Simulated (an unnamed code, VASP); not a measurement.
CuO: VASP and the unnamed code over several settings

```
Cu O
1.0
     0.00000    2.14441    2.14441
     2.14441    0.00000    2.14441
     2.14441    2.14441    0.00000
Cu O
1 1
Direct
  0.02950 0.02810 0.90803
  0.47050 0.47190 0.59197
```

Single points on this cell with VASP 6.6.1 and the unnamed code. Each row is one pair of runs. Alike in all rows: spin: off; k mesh: 11 × 11 × 11; smearing: fermi-dirac, width 0.05 eV; VASP's potentials, cutoff: VASP PAW PBE potentials, release 64 (Cu_sv_GW, O), 820 eV; the unnamed code's potentials, cutoff: unnamed-code PAW, 420 eV.

| level | gap on the k mesh at the Fermi level (eV), VASP | gap on the k mesh at the Fermi level (eV), the unnamed code | pressure (GPa), VASP | pressure (GPa), the unnamed code | rms of the force components (eV/Å), VASP | rms of the force components (eV/Å), the unnamed code |
| --- | --- | --- | --- | --- | --- | --- |
| PBEsol | none | none | 0.9 | 1.2 | 0.306 | 0.297 |
| BLYP | none | none | 17.1 | 17.0 | 0.460 | 0.421 |
| RPBE | none | none | 14.7 | 15.7 | 0.443 | 0.439 |

Pressure (GPa): the two programs differ by at most 0.97; rms of the force components (eV/Å): the two programs differ by at most 0.039.

A gap of «none» marks a metal or a gap that the smearing closes.

The unnamed code was a development build.
